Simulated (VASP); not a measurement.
Au:

```
CELL_PARAMETERS angstrom
2.33652 1.34899 0.90449
-2.33652 1.34899 0.90449
0.00000 -2.69799 0.90449
ATOMIC_POSITIONS crystal
Au 0.50000 0.50000 0.50000
```

- Program: VASP 6.6.1
- Task: relaxation of cell and atoms
- Functional: PBEsol
- Potentials or basis: VASP PAW PBE potentials, release 64 (Au)
- Cutoff: 500 eV
- k mesh: 9 × 9 × 9
- Occupations: gaussian, width 0.1 eV
- Spin: no spin polarisation

At the start: pressure 0.7 GPa; volume 17.11 Å³/atom.

Q: How do energy, volume and symmetry change on relaxing?

A: Over 5 steps the energy falls by 14.8 meV/atom; space group R-3m (No. 166, to 0.1 Å) before, Im-3m (No. 229, to 0.1 Å).

The path:
```
step  energy change (eV)  largest force (eV/Å)  pressure (GPa)  volume (Å³)
   1              0.0000                0.0000            0.73        17.11
   2             -0.0137                0.0000           -1.70        17.28
   3             -0.0137                0.0000           -1.64        17.28
   4             -0.0130                0.0000            2.41        16.87
   5             -0.0148                0.0000            0.06        17.10
```

Final structure:
```
Au
1.0
     2.29694    1.32614    0.93547
    -2.29694    1.32614    0.93547
     0.00000   -2.65228    0.93547
Au
1
Direct
  0.50000 0.50000 0.50000
```

Caveat: the PAW data sets were made with another functional, which shifts forces and pressure a little.

Timing: the PBEsol cell relaxation behind this took 27 s of wall time on one MPI rank of Intel Xeon 8481C. Launch command: `mpirun -np 1 vasp_std > vasp.out`. The host was shared with other jobs, which can slow a run.
